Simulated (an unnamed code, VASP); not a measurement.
**Two plane-wave programs on GaN**

```xyz
8
Lattice="3.1826 0.0000 0.0000 0.0000 5.1854 0.0000 0.0000 0.0000 18.6749" Properties=species:S:1:pos:R:3 pbc="T T T"
Ga    0.0000    0.0042    7.5000
Ga    1.5913    2.5969    8.4187
Ga    1.5913    0.0042   10.2562
Ga    0.0000    2.5969   11.1749
N     0.0000    3.2367    7.5000
N     1.5913    0.6440    8.4187
N     1.5913    3.2367   10.2562
N     0.0000    0.6440   11.1749
```

Alike in both runs: task relaxation of the atoms; functional PBEsol; k mesh 8 × 5 × 1; occupations gaussian, width 0.05 eV; no spin polarisation.

|  | VASP | unnamed code |
| --- | --- | --- |
| version | VASP 6.6.1 | unnamed code |
| potentials or method | VASP PAW PBE potentials, release 64 (Ga_d, N) | scalar-relativistic, plane waves, PAW |
| plane-wave cutoff (eV) | 520 | 420 |
| valence electrons in the cell | 72 | 72 |

VASP gave:

```
gap on the k mesh at the Fermi level, each at its own relaxed structure (eV) : 1.93
```

Task: Estimate the unnamed code's values.

Result: gap on the k mesh at the Fermi level, each at its own relaxed structure (eV): 1.92.

VASP's potentials were made for PBE, not for PBEsol. The unnamed code's warnings: xc potential rough in thin density.

How long it took:

|  | VASP | unnamed code |
| --- | --- | --- |
| wall time | not given | 217 s |
| run on | 2 cores (one MPI rank each) | 1 thread |
| processor | Intel Xeon Platinum 8259CL (Skylake/Cascade Lake) | Intel Xeon at 2.7 GHz |
| launch command | `mpirun -np 2 vasp_std > vasp.out` | `dft run input.yaml --threads 1 --pin off --max-ram 2560MiB --backend cpu --events-out ev --progress --plain --runs-dir out` |

Each run was timed once on a host shared with other jobs, which can slow it. The unnamed code's time covers its whole relaxation, of 7 steps. The unnamed code was a development build. These times show the scale of the cost.
